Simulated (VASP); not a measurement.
## CuNiAu: single point with PBE

Crystal: CuNiAu.

```
Cu Ni Au
1.0
     2.74582    0.00000    0.00000
    -1.37291    2.37795    0.00000
     0.00000    0.00000    6.34098
Cu Ni Au
1 1 1
Direct
  0.00000 0.00000 0.35092
  0.66667 0.33333 0.65122
  0.33333 0.66667 0.99786
```

* Program: VASP 6.6.1
* Task: single point
* Functional: PBE
* Potentials or basis: VASP PAW PBE potentials, release 64 (Cu, Ni, Au)
* Cutoff: 600 eV
* k mesh: 3 × 3 × 1
* Occupations: gaussian, width 0.1 eV
* Spin: no spin polarisation
* Dipole correction: no
* Further INCAR settings: ALGO = Normal; EDIFF = 1e-06; NBANDS = 23; ISYM = 0

* Pressure: 0.9 GPa
* Largest force: 0.129 eV/Å
* Band gap on the k mesh: zero (band 16 reaches 10.94 eV, above the bottom of band 17 at 8.08 eV)

Forces in eV/Å, atoms in the order of the input:
```
Cu   0.000  0.000 -0.082
Ni   0.000  0.000  0.129
Au   0.000  0.000 -0.047
```

Stress tensor (GPa, compression positive):
```
 2.00  0.00  0.00
 0.00  2.00  0.00
 0.00  0.00 -1.22
```

Levels at points of the mesh, in eV from the Fermi level:
```
           k point  band 14  band 15  band 16  band 17  band 18  band 19
(0.00, 0.00, 0.00)    -1.61    -0.88    -0.88    -0.58    -0.58     9.13
```

It took 16 s on 1 thread of AMD EPYC 7R43 64-Core Processor (Zen 3), with other jobs on the host, peak memory 0.14 GiB.

Caveat: the k points lie up to 0.99 Å⁻¹ apart; spin-orbit coupling is left out, which moves the levels of the heavy elements. Spin polarisation is off, so any magnetic state and its effect on volume and gap are missing.
